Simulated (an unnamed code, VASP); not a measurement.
OsPdC4N4 in VASP and in the unnamed code

```xyz
10
Lattice="5.9646 0.0000 0.0000 0.0000 5.9646 0.0000 0.0000 0.0000 5.9646" Properties=species:S:1:pos:R:3 pbc="T T T"
Pd    2.9823    2.9823    2.9823
Os    0.0000    0.0000    0.0000
C     1.1078    1.1078    1.1078
C     1.1078    4.8568    4.8568
C     4.8568    1.1078    4.8568
C     4.8568    4.8568    1.1078
N     1.7927    1.7927    1.7927
N     1.7927    4.1720    4.1720
N     4.1720    1.7927    4.1720
N     4.1720    4.1720    1.7927
```

Alike in both runs: task relaxation of cell and atoms; functional PBE; k mesh 6 × 6 × 6; occupations gaussian, width 0.02 eV; no spin polarisation.

|  | VASP | unnamed code |
| --- | --- | --- |
| version | VASP 6.6.1 | unnamed code |
| potentials or method | VASP PAW PBE potentials, release 64 (Pd, Os, C, N) | scalar-relativistic, plane waves, PAW |
| plane-wave cutoff (eV) | 600 | 420 |
| valence electrons in the cell | 54 | 70 |

|  | VASP | unnamed code | unnamed code less VASP |
| --- | --- | --- | --- |
| gap on the k mesh at the Fermi level, each at its own relaxed structure (eV) | 0.33 | 0.34 | +0.010 |
| relaxed volume (Å³/atom) | 21.34 | 21.30 | -0.037 |
| relaxed length of the cell vector where the two differ most in proportion (Å) | 5.976 | 5.972 | -0.0034 |

VASP's potentials hold 54 valence electrons a cell and the unnamed code's 70, so a difference there can come from the potentials and not from the codes.

Neither program's run includes spin-orbit coupling. Noted on VASP's run: the standard files for N, O and F lose accuracy on very short bonds.

Run times:

|  | VASP | unnamed code |
| --- | --- | --- |
| wall time | not given | 46 s |
| run on | 1 core | 1 thread |
| processor | Intel Xeon Platinum 8488C (Sapphire Rapids) | Intel Xeon Platinum 8488C (Sapphire Rapids) |
| launch command | `mpirun -np 1 vasp_std > vasp.out` | `dft run input.yaml --threads 1 --pin off --max-ram 2560MiB --backend cpu --events-out ev --progress --plain --runs-dir out` |

Each run was timed once on a shared host, so it is rough. The unnamed code's time covers its whole relaxation, of 4 steps. The unnamed code was a development build.
